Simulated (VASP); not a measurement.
# C in VASP: notebook, part 2 of 2

VASP 6.6.1. The steps go on from the part before.

### 3 Single point, PBE+D3(BJ)

This run uses another cell than the first one.

INCAR reads:

```
SYSTEM = C
PREC     = Accurate       ! precision mode
ENCUT    = 520            ! plane-wave cutoff, eV
EDIFF    = 1E-6           ! SCF threshold, eV
ISMEAR   = 0              ! smearing method
SIGMA    = 0.1            ! smearing width, eV
LREAL    = .FALSE.        ! projectors in reciprocal space
LASPH    = .TRUE.         ! aspherical terms in the spheres
NELM     = 120            ! most SCF steps
ALGO     = Normal         ! electronic algorithm
ISIF     = 2              ! what is computed and relaxed
LWAVE    = .FALSE.        ! write WAVECAR
LCHARG   = .TRUE.         ! write CHGCAR
LDIPOL   = .TRUE.       
IDIPOL   = 3            
DIPOL    = 0.5 0.5 0.500
GGA      = PE             ! functional
IVDW     = 12             ! dispersion correction
LELF     = .TRUE.         ! ELF
LVHAR    = .TRUE.       
LVACPOTAV= .TRUE.       
NBANDS   = 11             ! bands
GGA_COMPAT= .FALSE.      
NELMDL   = -8
```

KPOINTS reads:

```
regular mesh
0
G
  21 21 1
  0 0 0
```

POSCAR reads:

```
C
1.0
    2.6630000000      0.0000000000      0.0000000000
   -1.3315000000      2.3062256503      0.0000000000
    0.0000000000      0.0000000000     28.0000000000
C
2
Direct
    0.3333333333      0.6666666667      0.5153035714
    0.6666666667      0.3333333333      0.4846964286
```

Potentials or basis: VASP PAW PBE potentials, release 64 (C).

Launch:

```sh
cat potpaw_PBE.64/C/POTCAR > POTCAR
mpirun -np 1 vasp_std > vasp.out
```

It took 3.7 min on 1 thread of Intel Xeon (Emerald Rapids), shared host; peak memory 0.31 GiB.

Results (log left out):

```yaml
Free_energy: -12.6593 eV
Largest_force: 9.646 eV/Å
Band_gap_on_the_k_mesh: zero (bands 4 and 5 overlap by 1.52 eV)
Dispersion_energy_per_atom: -0.079 eV
```

Forces in eV/Å, atoms in the order of the input:
```
C    0.000  0.000 -9.646
C    0.000  0.000  9.646
```

Levels at points of the mesh, in eV from the Fermi level:
| k point | band 1 | band 2 | band 3 | band 4 | band 5 | band 6 | band 7 | band 8 | band 9 |
| --- | --- | --- | --- | --- | --- | --- | --- | --- | --- |
| (0.00, 0.00, 0.00) | -15.42 | -5.87 | 0.58 | 0.93 | 0.93 | 5.27 | 5.41 | 5.71 | 5.88 |

### 4 Single point, PBE+D3(BJ)

This run uses another cell than the first one.

INCAR reads:

```
  PREC = Accurate
  ENCUT = 520
  EDIFF = 1E-6
  ISMEAR = 0
  SIGMA = 0.1
  LREAL = F
  LASPH = T
  NELM = 120
  ALGO = Normal
  ISIF = 2
  LWAVE = F
  LCHARG = F
  LDIPOL = T
  IDIPOL = 3
  DIPOL = 0.5 0.5 0.500
  GGA = PE
  IVDW = 12
  NBANDS = 11
  GGA_COMPAT = F
  NELMDL = -8
```

KPOINTS reads:

```
regular mesh
0
Gamma
  21 21 1
```

POSCAR reads:

```
C
1.0
    2.2830000000      0.0000000000      0.0000000000
   -1.1415000000      1.9771359968      0.0000000000
    0.0000000000      0.0000000000     28.0000000000
C
2
Direct
    0.3333333333      0.6666666667      0.5101964286
    0.6666666667      0.3333333333      0.4898035714
```

Launch:

```sh
cat potpaw_PBE.64/C/POTCAR > POTCAR
mpirun -np 1 vasp_std > vasp.out
```

Wall time 2.1 min (1 thread of Intel Xeon (Emerald Rapids), shared host); peak memory 0.26 GiB.

It converged, with:

| Quantity | Value |
| --- | --- |
| Free energy | -15.0334 eV |
| Largest force | 9.724 eV/Å |
| Band gap on the k mesh | zero (bands 4 and 5 overlap by 0.67 eV) |
| Dispersion energy per atom | -0.080 eV |

Forces on the atoms (eV/Å):
```
C    0.000  0.000 -9.724
C    0.000  0.000  9.724
```

Levels at points of the mesh, in eV from the Fermi level:
| k point | band 1 | band 2 | band 3 | band 4 | band 5 | band 6 | band 7 | band 8 | band 9 |
| --- | --- | --- | --- | --- | --- | --- | --- | --- | --- |
| (0.00, 0.00, 0.00) | -20.56 | -8.76 | 0.18 | 0.19 | 0.19 | 3.35 | 3.56 | 3.96 | 3.98 |

### 5 Single point, PBE+D3(BJ)

This run uses another cell than the first one.

INCAR reads:

```
SYSTEM = C
PREC     = Accurate       ! precision mode
ENCUT    = 520            ! plane-wave cutoff, eV
EDIFF    = 1E-6           ! SCF threshold, eV
ISMEAR   = 0              ! smearing method
SIGMA    = 0.1            ! smearing width, eV
LREAL    = .FALSE.        ! projectors in reciprocal space
LASPH    = .TRUE.         ! aspherical terms in the spheres
NELM     = 120            ! most SCF steps
ALGO     = Normal         ! electronic algorithm
ISIF     = 2              ! what is computed and relaxed
LWAVE    = .FALSE.        ! write WAVECAR
LCHARG   = .TRUE.         ! write CHGCAR
LDIPOL   = .TRUE.       
IDIPOL   = 3            
DIPOL    = 0.5 0.5 0.500
GGA      = PE             ! functional
IVDW     = 12             ! dispersion correction
LELF     = .TRUE.         ! ELF
LVHAR    = .TRUE.       
LVACPOTAV= .TRUE.       
NBANDS   = 11             ! bands
GGA_COMPAT= .FALSE.      
NELMDL   = -8
```

KPOINTS reads:

```
Automatic mesh
0
G
  21 21 1
  0 0 0
```

POSCAR reads:

```
C
1.0
    2.4090000000      0.0000000000      0.0000000000
   -1.2045000000      2.0862551977      0.0000000000
    0.0000000000      0.0000000000     28.0000000000
C
2
Direct
    0.3333333333      0.6666666667      0.5051071429
    0.6666666667      0.3333333333      0.4948928571
```

Launch:

```sh
cat potpaw_PBE.64/C/POTCAR > POTCAR
mpirun -np 1 vasp_std > vasp.out
```

Wall time 2.8 min (1 thread of Intel Xeon 8481C, shared host); peak memory 0.27 GiB.

Results (log left out):

```
Free energy                : -17.8615 eV
Largest force              : 4.833 eV/Å
Band gap on the k mesh     : zero (filled and empty bands touch)
Dispersion energy per atom : -0.088 eV
```

Forces on the atoms (eV/Å):
```
C    0.000  0.000 -4.833
C    0.000  0.000  4.833
```

Levels at points of the mesh, in eV from the Fermi level:
```
           k point  band 1  band 2  band 3  band 4  band 5  band 6  band 7  band 8  band 9
(0.00, 0.00, 0.00)  -19.70   -7.75   -2.10   -2.10    2.73    4.02    4.26    4.66    4.82
```

### 6 Single point, PBE+D3(BJ)

This run uses another cell than the first one.

Changes to INCAR since step 5:

```diff
@@ -12,3 +12,3 @@
 LWAVE    = .FALSE.        ! write WAVECAR
-LCHARG   = .TRUE.         ! write CHGCAR
+LCHARG   = .FALSE.        ! write CHGCAR
 LDIPOL   = .TRUE.       
@@ -18,5 +18,2 @@
 IVDW     = 12             ! dispersion correction
-LELF     = .TRUE.         ! ELF
-LVHAR    = .TRUE.       
-LVACPOTAV= .TRUE.       
 NBANDS   = 11             ! bands
```

KPOINTS reads:

```
regular mesh
0
G
  21 21 1
  0 0 0
```

POSCAR reads:

```
C
1.0
    2.3460000000      0.0000000000      0.0000000000
   -1.1730000000      2.0316955973      0.0000000000
    0.0000000000      0.0000000000     28.0000000000
C
2
Direct
    0.3333333333      0.6666666667      0.5076607143
    0.6666666667      0.3333333333      0.4923392857
```

Potentials or basis: VASP PAW PBE potentials, release 64 (C).

Launch:

```sh
cat potpaw_PBE.64/C/POTCAR > POTCAR
mpirun -np 1 vasp_std > vasp.out
```

OUTCAR:

```text
SYSTEM = C
   PREC = Accurate
   ENCUT = 520
   EDIFF = 1E-6
   ISMEAR = 0
   LREAL = .FALSE.
   LASPH = .TRUE.
   NELM = 120
   ISIF = 2
   GGA = PE
   IVDW = 12
   NELMDL = -8
 IVDW          = 12

 ion  position               nearest neighbor table
   1  0.333  0.667  0.508-   2 1.42   2 1.42   2 1.42
   2  0.667  0.333  0.492-   1 1.42   1 1.42   1 1.42

  LATTYP: Found a hexagonal cell.
 ALAT       =     2.3460000000
 C/A-ratio  =    11.9352088662

[... 531 lines left out ...]

 Edisp (eV)   -0.16720

 E8    (eV) :    -0.0523

  FORCE on cell =-STRESS in cart. coord.  units (eV):
  Direction    XX          YY          ZZ          XY          YZ          ZX
  --------------------------------------------------------------------------------------
  -------------------------------------------------------------------------------------
  Total       6.83041     6.83041    -3.16624     0.00000    -0.00000     0.00000
  in kB      81.99981    81.99981   -38.01104     0.00000    -0.00000     0.00000
  external pressure =       42.00 kB  Pullay stress =        0.00 kB

 VOLUME and BASIS-vectors are now :
 -----------------------------------------------------------------------------
  energy-cutoff  :      520.00
  volume of cell :      133.46
      direct lattice vectors                 reciprocal lattice vectors
     2.346000000  0.000000000  0.000000000     0.426257460  0.246099859  0.000000000
    -1.173000000  2.031695597  0.000000000     0.000000000  0.492199718  0.000000000
     0.000000000  0.000000000 28.000000000     0.000000000  0.000000000  0.035714286

 POSITION                                       TOTAL-FORCE (eV/Angst)
 -----------------------------------------------------------------------------------
     -0.00000      1.35446     14.21450        -0.000000      0.000000     -7.351795
      1.17300      0.67723     13.78550         0.000000      0.000000      7.351795
 -----------------------------------------------------------------------------------
    total drift:                                0.000000     -0.000000     -0.000000

  FREE ENERGIE OF THE ION-ELECTRON SYSTEM (eV)
  ---------------------------------------------------
  free  energy   TOTEN  =       -16.7223613574 eV

  energy  without entropy=      -16.7218496208  energy(sigma->0) =      -16.72210549

 vacuum level on the upper side and lower side of the slab         1.130         1.130
```

OSZICAR:

```text
N       E                     dE             d eps       ncg     rms          rms(c)
DAV:   1     0.532499163801E+02    0.53250E+02   -0.34031E+03  1128   0.523E+02
DAV:   2    -0.133824484521E+02   -0.66632E+02   -0.55705E+02  1597   0.105E+02
DAV:   3    -0.180233719861E+02   -0.46409E+01   -0.46264E+01  1460   0.375E+01
[... 14 lines left out ...]
DAV:  18    -0.165551207611E+02   -0.13669E-03   -0.13849E-05  1274   0.116E-02    0.143E-03
DAV:  19    -0.165551329701E+02   -0.12209E-04   -0.15972E-07  1441   0.183E-03    0.738E-04
DAV:  20    -0.165551497063E+02   -0.16736E-04   -0.51797E-07  1208   0.229E-03    0.478E-04
DAV:  21    -0.165551582277E+02   -0.85214E-05   -0.10892E-07  1218   0.121E-03    0.535E-04
DAV:  22    -0.165551585080E+02   -0.28035E-06   -0.54708E-09  1511   0.432E-04
   1 F= -.16722361E+02 E0= -.16722105E+02  d E =-.511737E-03
```

stdout:

```text
POSCAR found type information on POSCAR C
 POSCAR found :  1 types and       2 ions
 scaLAPACK will be used
 LDA part: xc-table for (Slater+PW92), standard interpolation
 POSCAR, INCAR and KPOINTS ok, starting setup
 FFT: planning ... GRIDC
 FFT: planning ... GRID_SOFT
 FFT: planning ... GRID
 WAVECAR not read
 entering main loop
```

It took 100 s on 1 thread of Intel Xeon 8481C, shared host; peak memory 0.27 GiB.

What came out:

- Free energy: -16.7224 eV
- Largest force: 7.352 eV/Å
- Band gap on the k mesh: zero (filled and empty bands touch)
- Dispersion energy per atom: -0.084 eV

Forces in eV/Å, atoms in the order of the input:
```
C    0.000  0.000 -7.352
C    0.000  0.000  7.352
```

Levels at points of the mesh, in eV from the Fermi level:
| k point | band 1 | band 2 | band 3 | band 4 | band 5 | band 6 | band 7 | band 8 |
| --- | --- | --- | --- | --- | --- | --- | --- | --- |
| (0.00, 0.00, 0.00) | -19.92 | -7.99 | -0.90 | -0.90 | 1.86 | 3.92 | 4.12 | 4.52 |

### 7 Summary

```tsv
cell	gap on the mesh (eV)	largest force (eV/Å)
a = 2.473, b = 2.473, c = 28.000 Å, angles 90.0, 90.0, 120.0°, 2 atoms, atomic positions A	none	2.41
a = 2.663, b = 2.663, c = 28.000 Å, angles 90.0, 90.0, 120.0°, 2 atoms, atomic positions B	none	9.65
a = 2.283, b = 2.283, c = 28.000 Å, angles 90.0, 90.0, 120.0°, 2 atoms, atomic positions C	none	9.72
a = 2.409, b = 2.409, c = 28.000 Å, angles 90.0, 90.0, 120.0°, 2 atoms, atomic positions D	none	4.83
a = 2.346, b = 2.346, c = 28.000 Å, angles 90.0, 90.0, 120.0°, 2 atoms, atomic positions E	none	7.35
```

Alike in all rows: task single point; level PBE+D3(BJ); potentials or basis VASP PAW PBE potentials, release 64 (C); no spin polarisation; k mesh 21 × 21 × 1; cutoff (eV) 520; smearing gaussian 0.1 eV.

Absolute energies hang on the potentials; compare differences alone.
